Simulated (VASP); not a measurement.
A run of VASP 6.6.1:

POSCAR

```
Mg
1.0
    3.1809880352      0.0000000000      0.0000000000
   -1.5904940176      2.7548164477      0.0000000000
    0.0000000000      0.0000000000      5.2239966483
Mg
2
Direct
    0.3333333333      0.6666666667      0.7500000000
    0.6666666667      0.3333333333      0.2500000000
```

Contents of INCAR.step1:

```
SYSTEM = Mg
PREC = Accurate
ENCUT = 600
EDIFF = 1E-5
ISMEAR = 0
SIGMA = 0.05
LREAL = .False.
LASPH = .True.
NELM = 100
ALGO = Normal
LWAVE = .True.
LCHARG = .False.
GGA = PE
NBANDS = 9
```

File INCAR.step2:

```
SYSTEM = Mg
PREC = Accurate
ENCUT = 600
EDIFF = 1E-6
ISMEAR = 0
SIGMA = 0.05
LREAL = .False.
LASPH = .True.
NELM = 100
ALGO = Normal
ISIF = 4
LWAVE = .False.
LCHARG = .False.
GGA = PE
LHFCALC = .True.
HFSCREEN = 0.2079
PRECFOCK = Normal
IBRION = 2
NSW = 60
EDIFFG = -0.01
ISTART = 1
```

The input KPOINTS:

```
Automatic mesh
0
Gamma
  8 8 4
  0 0 0
```

Potentials or basis: VASP PAW PBE potentials, release 64 (Mg).

Command:

```bash
$ cat potpaw_PBE.64/Mg/POTCAR > POTCAR
$ cp INCAR.step1 INCAR
$ mpirun -np 1 vasp_std > vasp.out
$ cp INCAR.step2 INCAR
$ mpirun -np 1 vasp_std > vasp.out
```

Hardware: 1 thread of Intel(R) Xeon(R) Platinum 8559C (Emerald Rapids), on a shared host.

Q: Estimate the wall time of this run.

A: Run time: 5 min on 1 thread of Intel(R) Xeon(R) Platinum 8559C (Emerald Rapids), with other jobs on the host, peak memory 0.3 GiB. Counts: k points 30, ion steps 1.
